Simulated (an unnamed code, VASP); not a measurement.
## In2O3 in VASP and in the unnamed code

File INCAR:

```
PREC = Accurate
ENCUT = 600
EDIFF = 1E-6
ISMEAR = 0
SIGMA = 0.1
LREAL = False
LASPH = True
NELM = 100
ALGO = Normal
ISIF = 3
LWAVE = False
LCHARG = False
GGA = PE
IBRION = 2
NSW = 90
EDIFFG = -0.04
```

KPOINTS

```
regular mesh
0
Gamma
  6 6 6
```

POSCAR

```
In2O3
1.0
    2.7581043200      1.5923923300      4.8636865600
   -2.7581043200      1.5923923300      4.8636865600
    0.0000000000     -3.1847846500      4.8636865600
In O
4 6
Direct
    0.6428840200      0.6428840200      0.6428840200
    0.8571159800      0.8571159800      0.8571159800
    0.3571160100      0.3571160100      0.3571160100
    0.1428840000      0.1428840000      0.1428840000
    0.0464953000      0.7500000000      0.4535047100
    0.7500000000      0.4535047100      0.0464953000
    0.4535047100      0.0464953000      0.7500000000
    0.9535046800      0.2500000000      0.5464953200
    0.5464953200      0.9535046800      0.2500000000
    0.2500000000      0.5464953200      0.9535046800
```

Input for the unnamed code:

```yaml
crystal:
  lattice:
    - [2.75810432, 1.59239233, 4.86368656]
    - [-2.75810432, 1.59239233, 4.86368656]
    - [0.0, -3.18478465, 4.86368656]
  atoms:
    - { symbol: In, position: [0.64288402, 0.64288402, 0.64288402] }
    - { symbol: In, position: [0.85711598, 0.85711598, 0.85711598] }
    - { symbol: In, position: [0.35711601, 0.35711601, 0.35711601] }
    - { symbol: In, position: [0.142884, 0.142884, 0.142884] }
    - { symbol: O, position: [0.0464953, 0.75, 0.45350471] }
    - { symbol: O, position: [0.75, 0.45350471, 0.0464953] }
    - { symbol: O, position: [0.45350471, 0.0464953, 0.75] }
    - { symbol: O, position: [0.95350468, 0.25, 0.54649532] }
    - { symbol: O, position: [0.54649532, 0.95350468, 0.25] }
    - { symbol: O, position: [0.25, 0.54649532, 0.95350468] }
basis:
  ecutwfc: 420
kpoints:
  mp_grid: { grid: [6, 6, 6] }
hamiltonian:
  xc: pbe
scf:
  occupations: { method: gaussian, width: 0.1 }
  lower_state_search: "off"
output:
  forces: true
  stress: true
  eigenvalues: true
relax:
  adjacent_minimum: "off"
  f_tol: 0.04
  max_steps: 70
  cell: { stress_tol: 0.4 }
```

Alike in both runs: task relaxation of cell and atoms; functional PBE; k mesh 6 × 6 × 6; occupations gaussian, width 0.1 eV; no spin polarisation.

```csv
,VASP,unnamed code
version,VASP 6.6.1,unnamed code
potentials or method,"VASP PAW PBE potentials, release 64 (In_d, O)","scalar-relativistic, plane waves, PAW"
plane-wave cutoff (eV),600,420
valence electrons in the cell,88,88
```

```tsv
	VASP	unnamed code	unnamed code less VASP
gap on the k mesh at the Fermi level, each at its own relaxed structure (eV)	0.95	0.97	+0.028
relaxed volume (Å³/atom)	13.27	13.22	-0.042
relaxed length of the cell vector where the two differ most in proportion (Å)	5.878	5.873	-0.0041
```

The unnamed code's warnings: structure snapped to symmetry.

How long it took:

- unnamed code: 56 s of wall time on 1 thread of an Arm Neoverse V2, started by `dft run input.yaml --threads 1 --pin off --max-ram 2560MiB --backend cpu --events-out ev --progress --plain --runs-dir out`.

Each run was timed once on a host shared with other jobs, which can slow it. The unnamed code's time covers its whole relaxation, of 4 steps. The unnamed code was a development build.
